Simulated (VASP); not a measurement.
# Nb (P6_3/mmc) in VASP: notebook

Nb is run at these levels: HSE06; tasks: single point.

Program: VASP 6.6.1. These are calculated values, not measurements. Logs are shortened: lines on timing, memory, paths and dates and some standing lists are left out, and cuts for length are marked.

### 1 The cell of the first run

Symmetry: P6_3/mmc, No. 194, hexagonal system. Conventional cell: a = 2.848 Å, b = 2.848 Å, c = 5.241 Å, α = 90.00°, β = 90.00°, γ = 120.00°. Nb (site symmetry -6m2) has 12 Nb at 2.85 to 3.09 Å within 3.8 Å.

This isn't the form of Nb at room conditions, which is bcc.

### 2 Single point, HSE06 (18.41 Å³/atom)

Input file POSCAR:

```
Nb
1.0
    2.8483228923      0.0000000000      0.0000000000
   -1.4241614461      2.4667199830      0.0000000000
    0.0000000000      0.0000000000      5.2413322053
Nb
2
Direct
    0.3333333333      0.6666666667      0.7500000000
    0.6666666667      0.3333333333      0.2500000000
```

Input file INCAR.step1:

```
ALGO = Normal
EDIFF = 1E-5
ENCUT = 520
GGA = PE
ISIF = 2
ISMEAR = 0
KPAR = 4
LASPH = True
LCHARG = False
LREAL = False
LWAVE = True
NBANDS = 20
NELM = 100
PREC = Accurate
SIGMA = 0.05
```

Input file INCAR.step2:

```
ALGO = Normal
EDIFF = 1E-7
ENCUT = 520
GGA = PE
HFSCREEN = 0.2079
ISIF = 2
ISMEAR = 0
ISTART = 1
KPAR = 4
LASPH = True
LCHARG = False
LHFCALC = True
LREAL = False
LWAVE = False
NBANDS = 20
NELM = 100
PREC = Accurate
PRECFOCK = Normal
SIGMA = 0.05
```

Input file KPOINTS:

```
k-points
0
Gamma
  8 8 4
```

Potentials or basis: VASP PAW PBE potentials, release 64 (Nb_sv).

On the command line:

```sh
cat potpaw_PBE.64/Nb_sv/POTCAR > POTCAR
cp INCAR.step1 INCAR
mpirun -np 4 vasp_std > vasp.out
cp INCAR.step2 INCAR
mpirun -np 4 vasp_std > vasp.out
```

OUTCAR:

```text
EDIFF = 1E-7
   ENCUT = 520
   GGA = PE
   HFSCREEN = 0.2079
   ISIF = 2
   ISMEAR = 0
   ISTART = 1
   LASPH = True
   LHFCALC = True
   LREAL = False
   NELM = 100
   PREC = Accurate
   PRECFOCK = Normal

 ion  position               nearest neighbor table
   1  0.333  0.667  0.750-
   2  0.667  0.333  0.250-

  LATTYP: Found a hexagonal cell.
 ALAT       =     2.8483228923
 C/A-ratio  =     1.8401467823

  Lattice vectors:

 A1 = (   2.8483228923,   0.0000000000,   0.0000000000)
 A2 = (  -1.4241614461,   2.4667199830,   0.0000000000)
 A3 = (   0.0000000000,   0.0000000000,   5.2413322053)

Analysis of symmetry for initial positions (statically):
=====================================================================
 Subroutine PRICEL returns:
 Original cell was already a primitive cell.

 Routine SETGRP: Setting up the symmetry group for a
 hexagonal supercell.

 Subroutine GETGRP returns: Found 24 space group operations
 (whereof 12 operations were pure point group operations)
 out of a pool of 24 trial point group operations.

The static configuration has the point symmetry D_3d.
 The point group associated with its full space group is D_6h.

Analysis of symmetry for dynamics (positions and initial velocities):
=====================================================================
 Subroutine PRICEL returns:
 Original cell was already a primitive cell.

 Routine SETGRP: Setting up the symmetry group for a
 hexagonal supercell.

 Subroutine GETGRP returns: Found 24 space group operations
 (whereof 12 operations were pure point group operations)
 out of a pool of 24 trial point group operations.

The dynamic configuration has the point symmetry D_3d.
 The point group associated with its full space group is D_6h.

 Subroutine INISYM returns: Found 24 space group operations
 (whereof 12 operations are pure point group operations),
 and found     1 'primitive' translations

----------------------------------------------------------------------------------------

                                     Primitive cell

  volume of cell :      36.8257

  direct lattice vectors                    reciprocal lattice vectors
     2.848322892  0.000000000  0.000000000     0.351083791  0.202698321  0.000000000
    -1.424161446  2.466719983  0.000000000     0.000000000  0.405396643  0.000000000
     0.000000000  0.000000000  5.241332205     0.000000000  0.000000000  0.190791188

  length of vectors
     2.848322892  2.848322892  5.241332205     0.405396643  0.405396643  0.190791188

  position of ions in fractional coordinates (direct lattice)
     0.333333333  0.666666667  0.750000000
     0.666666667  0.333333333  0.250000000

  ion indices of the primitive-cell ions
   primitive index   ion index
                 1           1
                 2           2

----------------------------------------------------------------------------------------

 KPOINTS: k-points

Automatic generation of k-mesh.
 Grid dimensions read from file:
 generate k-points for:    8    8    4

 Generating k-lattice:

  Cartesian coordinates                     Fractional coordinates (reciprocal lattice)
     0.043885474  0.025337290  0.000000000     0.125000000 -0.000000000  0.000000000
     0.000000000  0.050674580  0.000000000     0.000000000  0.125000000  0.000000000
     0.000000000  0.000000000  0.047697797     0.000000000  0.000000000  0.250000000

  Length of vectors
     0.050674580  0.050674580  0.047697797

  Shift w.r.t. Gamma in fractional coordinates (k-lattice)
     0.000000000  0.000000000  0.000000000

 Subroutine IBZKPT returns following result:
 ===========================================

 Found     30 irreducible k-points:

 Following reciprocal coordinates:
            Coordinates               Weight
  0.000000  0.000000  0.000000      1.000000
  0.125000  0.000000  0.000000      6.000000
  0.250000  0.000000  0.000000      6.000000
  0.375000 -0.000000  0.000000      6.000000
  0.500000  0.000000  0.000000      3.000000
  0.125000  0.125000  0.000000      6.000000
[... 16 lines left out ...]
  0.250000  0.000000  0.500000      6.000000
  0.375000 -0.000000  0.500000      6.000000
 [... further k-points ...]
   k-points           NKPTS =     30   k-points in BZ     NKDIM =    256   number of bands    NBANDS=     20
   number of dos      NEDOS =    301   number of ions     NIONS =      2
   total plane-waves  NPLWV =  23040
   dimension x,y,z NGX =    24 NGY =   24 NGZ =   40
   dimension x,y,z NGXF=    48 NGYF=   48 NGZF=   80
   ions per type =               2
   NGX,Y,Z   is equivalent  to a cutoff of  14.01, 14.01, 12.69 a.u.
   NGXF,Y,Z  is equivalent  to a cutoff of  28.02, 28.02, 25.37 a.u.
 SYSTEM =  unknown system
   PREC   = accura    normal or accurate (medium, high low for compatibility)
   ISTART =      1    job   : 0-new  1-cont  2-samecut
   ICHARG =      0    charge: 1-file 2-atom 10-const
   ISPIN  =      1    spin polarized calculation?
   LNONCOLLINEAR =      F non collinear calculations
   LSORBIT =      F    spin-orbit coupling
   LASPH  =      T    aspherical Exc in radial PAW
   ENCUT  =  520.0 eV  38.22 Ry    6.18 a.u.   5.30  5.30  9.75*2*pi/ulx,y,z
   NELM   =    100;   NELMIN=  2; NELMDL=  0     # of ELM steps
   EDIFF  = 0.1E-06   stopping-criterion for ELM
   LREAL  =      F    real-space projection
   EDIFFG = 0.1E-05   stopping-criterion for IOM
   NSW    =      0    number of steps for IOM
   IBRION =     -1    ionic relax: 0-MD 1-quasi-New 2-CG
   NFREE  =      0    steps in history (QN), initial steepest desc. (CG)
   ISIF   =      2    stress and relaxation
   ISYM   =      3    0-nonsym 1-usesym 2-fastsym
   POTIM  = 0.5000    time-step for ionic-motion
   TEBEG  =    0.0;   TEEND  =   0.0 temperature during run
   PSTRESS=    0.0 pullay stress
   NELECT =      26.0000    total number of electrons
   NUPDOWN=      -1.0000    fix difference up-down
   EMIN   =  10.00;   EMAX   =-10.00  energy-range for DOS
   EFERMI =   0.00;   METHOD = LEGACY
   ISMEAR =     0;   SIGMA  =   0.05  broadening in eV -4-tet -1-fermi 0-gaus
   EFERMI_NEDOS =   21; number of points for ismear=-14 and -15
   IALGO  =     38    algorithm
   IMIX   =      1    mixing-type and parameters
     AMIX     =   0.40;   BMIX     =  1.00
     AMIX_MAG =   1.60;   BMIX_MAG =  1.00
  volume/ion in A,a.u.               =      18.41       124.26
  Fermi-wavevector in a.u.,A,eV,Ry     =   1.457748  2.754744 28.912765  2.125028
  Thomas-Fermi vector in A             =   2.574513
   LORBIT       =      0    0 simple, 1 ext, 2 COOP (PROOUT), +10 PAW based schemes
   GGA     = PE    functional components
   LHFCALC =     T    Hartree Fock is set to
   PRECFOCK=normal    Normal, Fast or Accurate (Low or Medium for compatibility)
   ENCUT4O =  -1.0   cutoff for four orbital integrals eV
   NKREDX  =     1    reduce k-point grid by
   NKREDY  =     1    reduce k-point grid by
   NKREDZ  =     1    reduce k-point grid by
   AEXX    =    0.2500 exact exchange contribution
   HFSCREEN=    0.2079 screening length (either q_TF or 0.3 A-1)
   HFSCREENC=   0.2079 screening length for correlation (either q_TF or 0.3 A-1)
   ENCUTFOCK=  -1.0 apply spherical cutoff to Coloumb kernel
   IVDW    =     0    specifies the selected vdW correction
   LEPSILON=     F    determine dielectric tensor
   LRPA    =     F    only Hartree local field effects (RPA)
 non-spin polarized calculation
 Gauss-broadening in eV      SIGMA  =   0.05
  energy-cutoff  :      520.00
  volume of cell :       36.83
 maximum number of plane-waves:      1003
 NGX is ok and might be reduce to    24

 number of electron      26.0000000 magnetization

 Free energy of the ion-electron system (eV)
  ---------------------------------------------------
  ext. energy  EPLUGINS =         0.00000000
  ---------------------------------------------------
  free energy    TOTEN  =       -23.03144959 eV

  energy without entropy =      -23.02913740  energy(sigma->0) =      -23.03029349

 E-fermi :  11.1346     XC(G=0): -10.1345

 val. band max:       11.1343534331   @ k =   0.0000   0.0000   0.0000
 cond. band min:      11.1645554295   @ k =   0.3750   0.1250   0.2500
 fundamental gap:      0.0302019965
 Fermi energy:        11.1346362076

 k-point     1 :       0.0000    0.0000    0.0000
  band No.  band energies     occupation
      1     -47.5224      2.00000
      2     -47.3780      2.00000
      3     -22.6831      2.00000
      4     -21.5890      2.00000
      5     -21.2987      2.00000
      6     -21.2987      2.00000
[... 12 lines left out ...]
     19      16.3543      0.00000
     20      16.3543      0.00000

 k-point     2 :       0.1250    0.0000    0.0000
  band No.  band energies     occupation
      1     -47.4826      2.00000
      2     -47.3476      2.00000
      3     -22.6081      2.00000
      4     -21.5893      2.00000
      5     -21.5366      2.00000
      6     -21.4539      2.00000
[... 12 lines left out ...]
     19      16.5116      0.00000
     20      17.5395      0.00000

 k-point     3 :       0.2500    0.0000    0.0000
  band No.  band energies     occupation
      1     -47.3833      2.00000
      2     -47.2753      2.00000
      3     -22.4119      2.00000
      4     -22.0994      2.00000
      5     -21.9977      2.00000
      6     -21.6029      2.00000
[... 12 lines left out ...]
     19      16.6209      0.00000
     20      19.5803      0.00000

 k-point     4 :       0.3750   -0.0000    0.0000
  band No.  band energies     occupation
      1     -47.2772      2.00000
      2     -47.2069      2.00000
      3     -22.6410      2.00000
      4     -22.5037      2.00000
      5     -22.1739      2.00000
      6     -21.6538      2.00000
[... 429 lines left out ...]
 k-point    23 :       0.2500    0.0000    0.5000
  band No.  band energies     occupation
      1     -47.3296      2.00000
      2     -47.3296      2.00000
      3     -22.2235      2.00000
      4     -22.2235      2.00000
      5     -21.8363      2.00000
      6     -21.8363      2.00000
[... 12 lines left out ...]
     19      15.4525      0.00000
     20      15.4525      0.00000

 k-point    24 :       0.3750   -0.0000    0.5000
  band No.  band energies     occupation
      1     -47.2422      2.00000
      2     -47.2422      2.00000
      3     -22.6481      2.00000
      4     -22.6481      2.00000
      5     -21.8330      2.00000
      6     -21.8330      2.00000
[... 12 lines left out ...]
     19      16.6094      0.00000
     20      16.6094      0.00000

 [... further k-points ...]

------------------------ aborting loop because EDIFF is reached ----------------------------------------

  FORCE on cell =-STRESS in cart. coord.  units (eV):
  Direction    XX          YY          ZZ          XY          YZ          ZX
  --------------------------------------------------------------------------------------
  -------------------------------------------------------------------------------------
  Total        0.0376934      0.0376934      0.0428240      0.0000000      0.0000000      0.0000000
  in kB        1.6399301      1.6399301      1.8631486      0.0000000      0.0000000      0.0000000
  external PRESSURE =       1.7143363 kB  Pullay stress =       0.0000000 kB

 VOLUME and BASIS-vectors are now :
 -----------------------------------------------------------------------------
  energy-cutoff  :      520.00
  volume of cell :       36.83
      direct lattice vectors                 reciprocal lattice vectors
     2.848322892  0.000000000  0.000000000     0.351083791  0.202698321  0.000000000
    -1.424161446  2.466719983  0.000000000     0.000000000  0.405396643  0.000000000
     0.000000000  0.000000000  5.241332205     0.000000000  0.000000000  0.190791188

 POSITION                                       TOTAL-FORCE (eV/Angst)
 -----------------------------------------------------------------------------------
     -0.00000      1.64448      3.93100        -0.000000      0.000000     -0.000000
      1.42416      0.82224      1.31033         0.000000     -0.000000      0.000000
 -----------------------------------------------------------------------------------
    total drift:                                0.000001     -0.000000      0.000000

  FREE ENERGIE OF THE ION-ELECTRON SYSTEM (eV)
  ---------------------------------------------------
  free  energy   TOTEN  =       -23.0314495886 eV

  energy  without entropy=      -23.0291373997  energy(sigma->0) =      -23.03029349
```

Run time: 16 min. Hardware: 4 MPI ranks of Intel Xeon 6975P-C (Granite Rapids), shared host; peak memory 0.27 GiB.

Results:

| Quantity | Value |
| --- | --- |
| Free energy | -23.0314 eV |
| Pressure | 0.2 GPa |
| Band gap on the k mesh | zero (bands 13 and 14 overlap by 2.94 eV) |

Caveat: the PAW data sets were made with another functional, which shifts forces and pressure a little.

### 3 Single point, HSE06 (18.47 Å³/atom)

This run uses another cell than the first one, of 18.47 Å³/atom.

Input file POSCAR:

```
Nb
1.0
    2.8513594237      0.0000000000      0.0000000000
   -1.4256797118      2.4693496962      0.0000000000
    0.0000000000      0.0000000000      5.2469198686
Nb
2
Direct
    0.3333333333      0.6666666667      0.7500000000
    0.6666666667      0.3333333333      0.2500000000
```

Input file INCAR.step1:

```
PREC     = Accurate       # precision mode
ENCUT    = 520            # plane-wave cutoff, eV
EDIFF    = 1E-5           # SCF threshold, eV
ISMEAR   = 0              # smearing method
SIGMA    = 0.05           # smearing width, eV
LREAL    = F              # projectors in reciprocal space
LASPH    = T              # aspherical terms in the spheres
NELM     = 80             # most SCF steps
ALGO     = Normal         # electronic algorithm
ISIF     = 2              # what is computed and relaxed
LWAVE    = T              # write WAVECAR
LCHARG   = F              # write CHGCAR
GGA      = PE             # functional
NBANDS   = 20             # bands
KPAR     = 4
```

Input file INCAR.step2:

```
PREC     = Accurate       # precision mode
ENCUT    = 520            # plane-wave cutoff, eV
EDIFF    = 1E-6           # SCF threshold, eV
ISMEAR   = 0              # smearing method
SIGMA    = 0.05           # smearing width, eV
LREAL    = F              # projectors in reciprocal space
LASPH    = T              # aspherical terms in the spheres
NELM     = 80             # most SCF steps
ALGO     = Normal         # electronic algorithm
ISIF     = 2              # what is computed and relaxed
LWAVE    = F              # write WAVECAR
LCHARG   = F              # write CHGCAR
GGA      = PE             # functional
LHFCALC  = T              # exact exchange
HFSCREEN = 0.2079         # screening, 1/A
PRECFOCK = Normal       
ISTART   = 1            
NBANDS   = 20             # bands
KPAR     = 4
```

Input file KPOINTS:

```
regular mesh
0
Gamma
  8 8 4
```

Potentials or basis: VASP PAW PBE potentials, release 64 (Nb_sv).

On the command line:

```sh
cat potpaw_PBE.64/Nb_sv/POTCAR > POTCAR
cp INCAR.step1 INCAR
mpirun -np 4 vasp_std > vasp.out
cp INCAR.step2 INCAR
mpirun -np 4 vasp_std > vasp.out
```

Wall time 16 min (4 MPI ranks of Intel Xeon 6975P-C (Granite Rapids), shared host); peak memory 0.27 GiB.

Results (log left out):

- Free energy: -23.0314 eV
- Pressure: -0.4 GPa
- Band gap on the k mesh: zero (bands 13 and 14 overlap by 2.92 eV)

Stress tensor (GPa, compression positive):
```
-0.46  0.00  0.00
 0.00 -0.46  0.00
 0.00  0.00 -0.27
```

Levels at points of the mesh, in eV from the Fermi level:
| k point | band 9 | band 10 | band 11 | band 12 | band 13 | band 14 | band 15 | band 16 | band 17 | band 18 |
| --- | --- | --- | --- | --- | --- | --- | --- | --- | --- | --- |
| (0.00, 0.00, 0.00) | -7.26 | -4.67 | -1.28 | -0.02 | 0.65 | 0.65 | 1.19 | 1.19 | 3.46 | 3.46 |
| (0.50, 0.00, 0.00) | -4.33 | -3.92 | -3.75 | -0.57 | 0.14 | 0.51 | 1.36 | 5.39 | 6.42 | 6.65 |
| (0.00, 0.00, 0.50) | -5.50 | -5.50 | -1.69 | -1.69 | 0.76 | 0.76 | 0.76 | 0.76 | 4.58 | 4.58 |
| (0.50, 0.00, 0.50) | -4.44 | -4.44 | -2.84 | -2.84 | 2.25 | 2.25 | 2.95 | 2.95 | 5.65 | 5.65 |

Caveat: the PAW data sets were made with another functional, which shifts forces and pressure a little.

The gap in the log of VASP goes by the Fermi energy; the results here count the filled bands.